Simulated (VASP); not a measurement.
A run of VASP 6.6.1:

The input INCAR:

```
PREC = Accurate
ENCUT = 500
EDIFF = 1E-6
ISMEAR = 0
SIGMA = 0.05
LREAL = False
LASPH = True
NELM = 120
ALGO = Normal
ISIF = 2
LWAVE = False
LCHARG = False
GGA = PE
NBANDS = 15
GGA_COMPAT = False
```

Contents of KPOINTS:

```
regular mesh
0
Gamma
  6 6 6
```

File POSCAR:

```
RaTe
1.0
    0.0000000000      3.5851825972      3.5851825972
    3.5851825972      0.0000000000      3.5851825972
    3.5851825972      3.5851825972      0.0000000000
Ra Te
1 1
Direct
    0.5000000000      0.5000000000      0.5000000000
    0.0000000000      0.0000000000      0.0000000000
```

Potentials or basis: VASP PAW PBE potentials, release 64 (Ra_sv, Te).

Command:

```bash
$ cat potpaw_PBE.64/Ra_sv/POTCAR potpaw_PBE.64/Te/POTCAR > POTCAR
$ mpirun -np 1 vasp_std > vasp.out
```

Hardware: 1 thread of Intel(R) Xeon(R) Platinum 8259CL CPU @ 2.50GHz (Skylake/Cascade Lake), on a shared host.

**Question.** Estimate the wall time of this run.

**Answer.** Run time: 35 s on 1 thread of Intel(R) Xeon(R) Platinum 8259CL CPU @ 2.50GHz (Skylake/Cascade Lake) (shared host), peak memory 0.25 GiB. Counts: scf iterations 14, k points 16.
